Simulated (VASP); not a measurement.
Input of a VASP 6.6.1 run:

Contents of INCAR:

```
SYSTEM = BaHf2O5
PREC = Accurate
ENCUT = 600
EDIFF = 1E-6
ISMEAR = 0
SIGMA = 0.15
LREAL = .FALSE.
LASPH = .TRUE.
NELM = 120
ALGO = Normal
ISIF = 2
LWAVE = .FALSE.
LCHARG = .FALSE.
GGA = PE
NBANDS = 40
GGA_COMPAT = .FALSE.
```

Contents of KPOINTS:

```
Automatic mesh
0
G
  3 3 3
  0 0 0
```

File POSCAR:

```
BaHf2O5
1.0
    3.2401941459      1.8707269623      5.0047360644
   -3.2401941459      1.8707269623      5.0047360644
    0.0000000000     -3.7414539247      5.0047360644
Ba Hf O
1 2 5
Direct
    0.5000000000      0.5000000000      0.5000000000
    0.2130907526      0.2130907526      0.2130907526
    0.7869092474      0.7869092474      0.7869092474
    0.3372953545      0.3372953545      0.3372953545
    0.6627046455      0.6627046455      0.6627046455
    0.0000000000      0.0000000000      0.5000000000
    0.5000000000      0.0000000000      0.0000000000
    0.0000000000      0.5000000000      0.0000000000
```

Potentials or basis: VASP PAW PBE potentials, release 64 (Ba_sv, Hf_pv, O).

Launch:

```console
$ cat potpaw_PBE.64/Ba_sv/POTCAR potpaw_PBE.64/Hf_pv/POTCAR potpaw_PBE.64/O/POTCAR > POTCAR
$ mpirun -np 1 vasp_std > vasp.out
```

(1) Estimate the band gap on the k mesh.

(2) Estimate the pressure.

(3) What does it give for the largest force?

## Answers

(1) 3.33 eV.

(2) 0.3 GPa.

(3) 0.471 eV/Å.

Caveat: spin-orbit coupling is left out, which moves the levels of the heavy elements.

The PBE single point behind this (8 atoms in its input) took 84 s (wall time) on one MPI rank of Intel Xeon 8481C. The host was shared, so the time is rough.
